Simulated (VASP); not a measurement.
# P (Im-3m) in VASP: further runs

P is run at these levels: PBEsol; tasks: relaxation of cell and atoms.

Everything below comes from runs of VASP 6.6.1. Logs are shortened: lines on timing, memory, paths and dates and some standing lists are left out, and cuts for length are marked.

### Step 1. The cell of the first run

The structure is cubic, space group Im-3m (No. 229). The conventional cell has a = 2.761 Å, b = 2.761 Å, c = 2.761 Å, α = 90.00°, β = 90.00°, γ = 90.00°. P (site symmetry m-3m) has 14 P at 2.39 to 2.76 Å within 3.2 Å.

This isn't the form of P at room conditions, which is orthorhombic.

### Step 2. Relaxation of cell and atoms, PBEsol, target pressure 48 GPa, at which the enthalpy is minimised

Input file INCAR:

```
ALGO = Normal
EDIFF = 1E-7
EDIFFG = -0.004
ENCUT = 500
GGA = PS
GGA_COMPAT = F
IBRION = 2
ISIF = 3
ISMEAR = 0
LASPH = T
LCHARG = F
LREAL = F
LWAVE = F
NELM = 120
NELMIN = 4
NSW = 70
PREC = Accurate
PSTRESS = 480.0
SIGMA = 0.1
```

Input file KPOINTS:

```
k-points
0
Gamma
  24 24 24
```

Input file POSCAR:

```
P
1.0
   -1.3806384350      1.3806384350      1.3806384350
    1.3806384350     -1.3806384350      1.3806384350
    1.3806384350      1.3806384350     -1.3806384350
P
1
Direct
    0.0000000000      0.0000000000      0.0000000000
```

Potentials or basis: VASP PAW PBE potentials, release 64 (P).

Launch:

```bash
cat potpaw_PBE.64/P/POTCAR > POTCAR
mpirun -np 1 vasp_std > vasp.out
```

OUTCAR:

```text
EDIFF = 1E-7
   EDIFFG = -0.004
   ENCUT = 500
   GGA = PS
   IBRION = 2
   ISIF = 3
   ISMEAR = 0
   LASPH = T
   LREAL = F
   NELM = 120
   NELMIN = 4
   NSW = 70
   PREC = Accurate
   PSTRESS = 480.0

 ion  position               nearest neighbor table
   1  0.000  0.000  0.000-

  LATTYP: Found a body centered cubic cell.
 ALAT       =     2.7612768700

  Lattice vectors:

 A1 = (  -1.3806384350,   1.3806384350,   1.3806384350)
 A2 = (   1.3806384350,  -1.3806384350,   1.3806384350)
 A3 = (   1.3806384350,   1.3806384350,  -1.3806384350)

Analysis of symmetry for initial positions (statically):
=====================================================================
 Subroutine PRICEL returns:
 Original cell was already a primitive cell.

 Routine SETGRP: Setting up the symmetry group for a
 body centered cubic supercell.

 Subroutine GETGRP returns: Found 48 space group operations
 (whereof 48 operations were pure point group operations)
 out of a pool of 48 trial point group operations.

The static configuration has the point symmetry O_h .

Analysis of symmetry for dynamics (positions and initial velocities):
=====================================================================
 Subroutine PRICEL returns:
 Original cell was already a primitive cell.

 Routine SETGRP: Setting up the symmetry group for a
 body centered cubic supercell.

 Subroutine GETGRP returns: Found 48 space group operations
 (whereof 48 operations were pure point group operations)
 out of a pool of 48 trial point group operations.

The dynamic configuration has the point symmetry O_h .

 Subroutine INISYM returns: Found 48 space group operations
 (whereof 48 operations are pure point group operations),
 and found     1 'primitive' translations

----------------------------------------------------------------------------------------

                                     Primitive cell

  volume of cell :      10.5269

  direct lattice vectors                    reciprocal lattice vectors
    -1.380638435  1.380638435  1.380638435     0.000000000  0.362151297  0.362151297
     1.380638435 -1.380638435  1.380638435     0.362151297  0.000000000  0.362151297
     1.380638435  1.380638435 -1.380638435     0.362151297  0.362151297  0.000000000

  length of vectors
     2.391335916  2.391335916  2.391335916     0.512159276  0.512159276  0.512159276

  position of ions in fractional coordinates (direct lattice)
     0.000000000  0.000000000  0.000000000

  ion indices of the primitive-cell ions
   primitive index   ion index
                 1           1

----------------------------------------------------------------------------------------

 KPOINTS: k-points

Automatic generation of k-mesh.
 Grid dimensions read from file:
 generate k-points for:   24   24   24

 Generating k-lattice:

  Cartesian coordinates                     Fractional coordinates (reciprocal lattice)
     0.000000000  0.015089637  0.015089637     0.041666667  0.000000000  0.000000000
     0.015089637  0.000000000  0.015089637     0.000000000  0.041666667  0.000000000
     0.015089637  0.015089637  0.000000000     0.000000000  0.000000000  0.041666667

  Length of vectors
     0.021339970  0.021339970  0.021339970

  Shift w.r.t. Gamma in fractional coordinates (k-lattice)
     0.000000000  0.000000000  0.000000000

 Subroutine IBZKPT returns following result:
 ===========================================

 Found    413 irreducible k-points:

 Following reciprocal coordinates:
            Coordinates               Weight
  0.000000  0.000000  0.000000      1.000000
  0.041667  0.000000  0.000000     12.000000
  0.083333  0.000000  0.000000     12.000000
  0.125000  0.000000  0.000000     12.000000
  0.166667  0.000000  0.000000     12.000000
  0.208333  0.000000  0.000000     12.000000
[... 16 lines left out ...]
  0.416667  0.041667  0.000000     48.000000
  0.458333  0.041667  0.000000     48.000000
 [... further k-points ...]
   k-points           NKPTS =    413   k-points in BZ     NKDIM =    413   number of bands    NBANDS=      6
   number of dos      NEDOS =    301   number of ions     NIONS =      1
   total plane-waves  NPLWV =   5832
   dimension x,y,z NGX =    18 NGY =   18 NGZ =   18
   dimension x,y,z NGXF=    36 NGYF=   36 NGZF=   36
   ions per type =               1
   NGX,Y,Z   is equivalent  to a cutoff of  12.51, 12.51, 12.51 a.u.
   NGXF,Y,Z  is equivalent  to a cutoff of  25.03, 25.03, 25.03 a.u.
 SYSTEM =  unknown system
   PREC   = accura    normal or accurate (medium, high low for compatibility)
   ISTART =      0    job   : 0-new  1-cont  2-samecut
   ICHARG =      2    charge: 1-file 2-atom 10-const
   ISPIN  =      1    spin polarized calculation?
   LNONCOLLINEAR =      F non collinear calculations
   LSORBIT =      F    spin-orbit coupling
   LASPH  =      T    aspherical Exc in radial PAW
   ENCUT  =  500.0 eV  36.75 Ry    6.06 a.u.   4.36  4.36  4.36*2*pi/ulx,y,z
   NELM   =    120;   NELMIN=  4; NELMDL= -5     # of ELM steps
   EDIFF  = 0.1E-06   stopping-criterion for ELM
   LREAL  =      F    real-space projection
   EDIFFG = -.4E-02   stopping-criterion for IOM
   NSW    =     70    number of steps for IOM
   IBRION =      2    ionic relax: 0-MD 1-quasi-New 2-CG
   NFREE  =      1    steps in history (QN), initial steepest desc. (CG)
   ISIF   =      3    stress and relaxation
   ISYM   =      2    0-nonsym 1-usesym 2-fastsym
   POTIM  = 0.5000    time-step for ionic-motion
   TEBEG  =    0.0;   TEEND  =   0.0 temperature during run
   PSTRESS=  480.0 pullay stress
   NELECT =       5.0000    total number of electrons
   NUPDOWN=      -1.0000    fix difference up-down
   EMIN   =  10.00;   EMAX   =-10.00  energy-range for DOS
   EFERMI =   0.00;   METHOD = LEGACY
   ISMEAR =     0;   SIGMA  =   0.10  broadening in eV -4-tet -1-fermi 0-gaus
   EFERMI_NEDOS =   21; number of points for ismear=-14 and -15
   IALGO  =     38    algorithm
   IMIX   =      4    mixing-type and parameters
     AMIX     =   0.40;   BMIX     =  1.00
     AMIX_MAG =   1.60;   BMIX_MAG =  1.00
  volume/ion in A,a.u.               =      10.53        71.04
  Fermi-wavevector in a.u.,A,eV,Ry     =   1.277316  2.413776 22.198383  1.631535
  Thomas-Fermi vector in A             =   2.409922
   LORBIT       =      0    0 simple, 1 ext, 2 COOP (PROOUT), +10 PAW based schemes
   GGA     = PS    functional components
   LHFCALC =     F    Hartree Fock is set to
   AEXX    =    0.0000 exact exchange contribution
   IVDW    =     0    specifies the selected vdW correction
   LEPSILON=     F    determine dielectric tensor
   LRPA    =     F    only Hartree local field effects (RPA)
 conjugate gradient relaxation of ions
 non-spin polarized calculation
 Gauss-broadening in eV      SIGMA  =   0.10
  energy-cutoff  :      500.00
  volume of cell :       10.53
 maximum number of plane-waves:       277
 NGX is ok and might be reduce to    18

--------------------------------------- Ionic step        1  -------------------------------------------

 number of electron       5.0000001 magnetization

 Free energy of the ion-electron system (eV)
  ---------------------------------------------------
  ext. energy  EPLUGINS =         0.00000000
  ---------------------------------------------------
  free energy    TOTEN  =        -4.83884757 eV

  energy without entropy =       -4.83699407  energy(sigma->0) =       -4.83792082

------------------------ aborting loop because EDIFF is reached ----------------------------------------

  FORCE on cell =-STRESS in cart. coord.  units (eV):
  Direction    XX          YY          ZZ          XY          YZ          ZX
  --------------------------------------------------------------------------------------
  -------------------------------------------------------------------------------------
  Total        3.1609441      3.1609441      3.1609441     -0.0000000     -0.0000000      0.0000000
  in kB      481.0913349    481.0913349    481.0913349     -0.0000000     -0.0000000      0.0000000
  external PRESSURE =       1.0913349 kB  Pullay stress =     480.0000000 kB
[... 59 lines left out ...]
  enthalpy is  TOTEN    =        -1.6850712275 eV   P V=        3.1570476938

--------------------------------------- Ionic step        3  -------------------------------------------

 number of electron       5.0000001 magnetization

 Free energy of the ion-electron system (eV)
  ---------------------------------------------------
  ext. energy  EPLUGINS =         0.00000000
  ---------------------------------------------------
  free energy    TOTEN  =        -4.84008211 eV

  energy without entropy =       -4.83822512  energy(sigma->0) =       -4.83915361

 E-fermi :  15.0094     XC(G=0): -12.9756

 val. band max:       15.0080084668   @ k =   0.2917   0.2917   0.0833
 cond. band min:      15.0371502927   @ k =  -0.2917   0.2917   0.2500
 fundamental gap:      0.0291418258
 Fermi energy:        15.0094366943

 k-point     1 :       0.0000    0.0000    0.0000
  band No.  band energies     occupation
      1      -5.1657      2.00000
      2      25.5418      0.00000
      3      25.5418      0.00000
      4      25.5418      0.00000
      5      27.7798      0.00000
      6      27.7798      0.00000

 k-point     2 :       0.0417    0.0000    0.0000
  band No.  band energies     occupation
      1      -5.1006      2.00000
      2      24.7720      0.00000
      3      24.9694      0.00000
      4      25.4661      0.00000
      5      27.5658      0.00000
      6      28.1899      0.00000
[... 190 lines left out ...]
 k-point    24 :       0.4583    0.0417    0.0000
  band No.  band energies     occupation
      1       3.3082      2.00000
      2       4.8988      2.00000
      3      18.1583      0.00000
      4      20.6698      0.00000
      5      23.2228      0.00000
      6      25.0917      0.00000

 [... further k-points ...]
[... 5 lines left out ...]
  --------------------------------------------------------------------------------------
  -------------------------------------------------------------------------------------
  Total        3.1549277      3.1549277      3.1549277     -0.0000000     -0.0000000      0.0000000
  in kB      479.9879382    479.9879382    479.9879382     -0.0000000     -0.0000000      0.0000000
  external PRESSURE =      -0.0120618 kB  Pullay stress =     480.0000000 kB
[... 16 lines left out ...]
  FREE ENERGIE OF THE ION-ELECTRON SYSTEM (eV)
  ---------------------------------------------------
  free  energy   TOTEN  =        -4.8400821058 eV

  energy  without entropy=       -4.8382251230  energy(sigma->0) =       -4.83915361

  enthalpy is  TOTEN    =        -1.6850751324 eV   P V=        3.1550069734

 reached required accuracy - stopping structural energy minimisation
```

Run time: 23 s. Hardware: 1 thread of Intel Xeon (Emerald Rapids), shared host; peak memory 0.13 GiB.

Results:

* Free energy: -4.8401 eV
* Relaxed volume: 10.53 Å³/atom
* Relaxed cell: a = 2.392 Å, b = 2.392 Å, c = 2.392 Å, α = 109.47°, β = 109.47°, γ = 109.47°
* Space group after relaxing (to 0.1 Å): Im-3m (No. 229)
* Energy change on relaxing (the run minimises the enthalpy): -1.2 meV/atom
* Ionic steps: 3
* Pressure after relaxing: 48.0 GPa
* Band gap on the k mesh: zero (an odd number of electrons rules out a gap without spin polarisation)

The path:
```csv
step,energy change (eV),largest force (eV/Å),pressure (GPa),volume (Å³)
1,0.0000,0.0000,48.11,10.53
2,-0.0033,0.0000,47.82,10.54
3,-0.0012,0.0000,48.00,10.53
```

Final structure:
```
P
1.0
    -1.38082    1.38082    1.38082
     1.38082   -1.38082    1.38082
     1.38082    1.38082   -1.38082
P
1
Direct
  0.00000 0.00000 0.00000
```

Levels at points of the mesh, in eV from the Fermi level:
```
           k point  band 1  band 2  band 3  band 4  band 5  band 6
(0.00, 0.00, 0.00)  -20.18   10.53   10.53   10.53   12.77   12.77
(0.50, 0.00, 0.00)  -11.23  -10.71    3.59    6.82    6.97    9.56
(0.50, 0.50, 0.50)   -3.51   -3.51   -3.51   -1.55    0.50    0.50
```

Caveat: the cell is relaxed towards a set pressure, so the run minimises the enthalpy, not the energy; the PAW data sets were made with another functional, which shifts forces and pressure a little; an odd number of electrons without spin polarisation forces a metal; a magnetic or distorted state may lie lower.

### Step 3. Relaxation of cell and atoms, PBEsol, target pressure 300 GPa, at which the enthalpy is minimised

This run uses another cell than the first one, of 6.91 Å³/atom.

Input file INCAR:

```
  PREC = Accurate
  ENCUT = 500
  EDIFF = 1E-7
  ISMEAR = 0
  SIGMA = 0.1
  LREAL = F
  LASPH = T
  NELM = 120
  ALGO = Normal
  ISIF = 3
  LWAVE = F
  LCHARG = F
  GGA = PS
  IBRION = 2
  NSW = 70
  EDIFFG = -0.004
  PSTRESS = 3000.0
  GGA_COMPAT = F
  NELMIN = 4
```

Input file KPOINTS:

```
Automatic mesh
0
Gamma
  24 24 24
```

Input file POSCAR:

```
P
1.0
   -1.1998005633      1.1998005633      1.1998005633
    1.1998005633     -1.1998005633      1.1998005633
    1.1998005633      1.1998005633     -1.1998005633
P
1
Direct
    0.0000000000      0.0000000000      0.0000000000
```

Potentials or basis: VASP PAW PBE potentials, release 64 (P).

Launch:

```bash
cat potpaw_PBE.64/P/POTCAR > POTCAR
mpirun -np 1 vasp_std > vasp.out
```

Run time: 14 s. Hardware: 1 thread of Intel Xeon 8481C, shared host; peak memory 0.12 GiB.

Results (log left out):

- Free energy: -1.6925 eV
- Relaxed volume: 6.90 Å³/atom
- Relaxed cell: a = 2.077 Å, b = 2.077 Å, c = 2.077 Å, α = 109.47°, β = 109.47°, γ = 109.47°
- Space group after relaxing (to 0.1 Å): Im-3m (No. 229)
- Energy change on relaxing (the run minimises the enthalpy): +11.9 meV/atom
- Ionic steps: 3
- Pressure after relaxing: 300.0 GPa
- Band gap on the k mesh: zero (an odd number of electrons rules out a gap without spin polarisation)

Step by step:
| step | energy change (eV) | largest force (eV/Å) | pressure (GPa) | volume (Å³) |
| --- | --- | --- | --- | --- |
| 1 | 0.0000 | 0.0000 | 299.05 | 6.91 |
| 2 | 0.0772 | 0.0000 | 305.31 | 6.87 |
| 3 | 0.0119 | 0.0000 | 300.01 | 6.90 |

Final structure:
```
CELL_PARAMETERS angstrom
-1.19943 1.19943 1.19943
1.19943 -1.19943 1.19943
1.19943 1.19943 -1.19943
ATOMIC_POSITIONS crystal
P 0.00000 0.00000 0.00000
```

Levels at points of the mesh, in eV from the Fermi level:
| k point | band 1 | band 2 | band 3 | band 4 | band 5 | band 6 |
| --- | --- | --- | --- | --- | --- | --- |
| (0.00, 0.00, 0.00) | -26.45 | 14.44 | 14.44 | 14.44 | 18.03 | 18.03 |
| (0.50, 0.00, 0.00) | -15.19 | -13.58 | 6.08 | 6.52 | 10.08 | 13.03 |
| (0.50, 0.50, 0.50) | -4.45 | -4.45 | -4.45 | -2.68 | -2.68 | 4.81 |

Caveat: the cell is relaxed towards a set pressure, so the run minimises the enthalpy, not the energy; the PAW data sets were made with another functional, which shifts forces and pressure a little; an odd number of electrons without spin polarisation forces a metal; a magnetic or distorted state may lie lower.

[end of part 1 of 2]

The gap in the log of VASP goes by the Fermi energy; the results here count the filled bands.